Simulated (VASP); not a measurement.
Input of a VASP 6.6.1 run:

INCAR

```
PREC = Accurate
ENCUT = 520
EDIFF = 1E-8
ISMEAR = 0
SIGMA = 0.01
LREAL = False
LASPH = True
NELM = 80
ALGO = Normal
ISIF = 2
LWAVE = False
LCHARG = True
GGA = PE
IBRION = 8
NSW = 1
LEPSILON = True
```

Contents of KPOINTS:

```
regular mesh
0
Gamma
  10 10 10
```

The input POSCAR:

```
ZnS
1.0
    0.0000000000      2.7216977295      2.7216977295
    2.7216977295      0.0000000000      2.7216977295
    2.7216977295      2.7216977295      0.0000000000
Zn S
1 1
Direct
    0.0000000000      0.0000000000      0.0000000000
    0.7500000000      0.7500000000      0.7500000000
```

Potentials or basis: VASP PAW PBE potentials, release 64 (Zn, S).

The run is started by

```sh
$ cat potpaw_PBE.64/Zn/POTCAR potpaw_PBE.64/S/POTCAR > POTCAR
$ mpirun -np 1 vasp_std > vasp.out
```

Problem. Estimate the electronic dielectric tensor (diagonal).

Solution. 5.95.

Problem. Predict the Born charges (mean of the diagonal).

Solution. Zn +2.04; S -2.04 e.

Problem. Predict the highest phonon frequency at Γ, LO-TO splitting left out.

Solution. 261 cm⁻¹.

Electronic dielectric tensor:
```
5.95 0.00 0.00
0.00 5.95 0.00
0.00 0.00 5.95
```

Timing: the PBE phonon run behind this took 14 min on one MPI rank of Intel Xeon Platinum 8259CL (Skylake/Cascade Lake). The host was shared with other jobs, which can slow a run.
